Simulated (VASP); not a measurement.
# H: single point with PBE

The system is H.

```
H
1.0
     5.69853    0.00000    0.00000
    -2.84927    4.93507    0.00000
     0.00000    0.00000    4.42330
H
2
Direct
  0.33333 0.66667 0.25000
  0.66667 0.33333 0.75000
```

```json
{
 "Program": "VASP 6.6.1",
 "Task": "single point",
 "Functional": "PBE",
 "Potentials or basis": "VASP PAW PBE potentials, release 64 (H)",
 "Cutoff": "520 eV",
 "k mesh": "6 × 6 × 6",
 "Occupations": "gaussian, width 0.05 eV",
 "Spin": "collinear spin",
 "Starting moments": "[1.05, 1.05] μB"
}
```

- Pressure: 0.0 GPa
- Band gap on the k mesh: 6.82 eV (least direct gap 7.19 eV)
- Net moment: 2.00 μB per cell
- Site moments: H +0.38 μB
- Valence electrons inside the program's atomic spheres: H 0.38

Levels at points of the mesh, in eV from the valence-band top:
Spin up:
```csv
k point,band 1,band 2,band 3,band 4,band 5,band 6,band 7
"(0.00, 0.00, 0.00)",-0.80,0.00,7.60,9.63,9.63,10.54,10.54
"(0.50, 0.00, 0.00)",-0.52,-0.26,6.95,8.53,8.84,11.18,12.10
"(0.00, 0.00, 0.50)",-0.29,-0.29,7.85,7.85,11.26,11.26,11.26
"(0.50, 0.00, 0.50)",-0.25,-0.25,7.70,7.70,9.73,9.73,10.38
```
Spin down:
```csv
k point,band 1,band 2,band 3,band 4
"(0.00, 0.00, 0.00)",9.22,14.56,14.56,15.70
"(0.50, 0.00, 0.00)",9.97,11.76,13.71,14.92
"(0.00, 0.00, 0.50)",11.11,11.11,16.43,16.43
"(0.50, 0.00, 0.50)",11.87,11.87,13.55,13.55
```

Run time: 75 s on 1 thread of AMD EPYC 9755 128-Core Processor (shared host), peak memory 0.26 GiB.

Caveat: the nearest neighbours stand farther apart than a usual bond. A k mesh can miss the band edges.
